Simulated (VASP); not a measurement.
## Si2W: single point with PBE

Si2W:

```
Si W
1.0
     4.51992    0.00000    0.00000
    -2.25996    3.91436    0.00000
     0.00000    0.00000    6.92768
Si W
6 3
Direct
  0.80506 0.61013 0.50000
  0.19494 0.80506 0.83333
  0.61013 0.80506 0.16667
  0.19494 0.38987 0.50000
  0.80506 0.19494 0.83333
  0.38987 0.19494 0.16667
  0.00000 0.50000 0.16667
  0.50000 0.50000 0.83333
  0.50000 0.00000 0.50000
```

This cell differs from its parent crystal: atoms shifted along a free coordinate, c/a of the conventional cell at fixed volume 1.5327.

| Quantity | Value |
| --- | --- |
| Program | VASP 6.6.1 |
| Task | single point |
| Functional | PBE |
| Potentials or basis | VASP PAW PBE potentials, release 64 (Si, W_sv) |
| Cutoff | 520 eV |
| k mesh | 9 × 9 × 6 |
| Occupations | gaussian, width 0.03 eV |
| Spin | no spin polarisation |

```json
{
 "Pressure": "9.9 GPa",
 "Largest force": "3.919 eV/Å",
 "Band gap on the k mesh": "0.09 eV (least direct gap 0.69 eV)"
}
```

Forces on the atoms (eV/Å):
```
Si   0.000  3.919  0.000
Si  -3.394  1.960  0.000
Si   3.394  1.960  0.000
Si   0.000 -3.919  0.000
Si   3.394 -1.960  0.000
Si  -3.394 -1.960  0.000
W    0.000  0.000  0.000
W    0.000  0.000  0.000
W    0.000  0.000  0.000
```

Stress tensor (GPa, compression positive):
```
16.69  0.00  0.00
 0.00 16.69  0.00
 0.00  0.00 -3.57
```

Levels at points of the mesh, in eV from the valence-band top:
| k point | band 31 | band 32 | band 33 | band 34 | band 35 | band 36 |
| --- | --- | --- | --- | --- | --- | --- |
| (0.00, 0.00, 0.00) | -1.65 | -1.25 | -1.12 | 2.55 | 2.60 | 2.60 |
| (0.00, 0.00, 0.50) | -1.14 | -1.14 | -0.36 | 1.11 | 1.98 | 2.28 |

Wall time 110 s on 1 thread of Intel(R) Xeon(R) 6975P-C (Granite Rapids) (shared host), peak memory 0.36 GiB.

Caveat: the stress differs along the axes, from -4 to 17 GPa; spin-orbit coupling is left out, which moves the levels of the heavy elements; forces of over 1 eV/Å act on the atoms, so gaps and moduli don't describe the material at rest. A k mesh can miss the band edges.
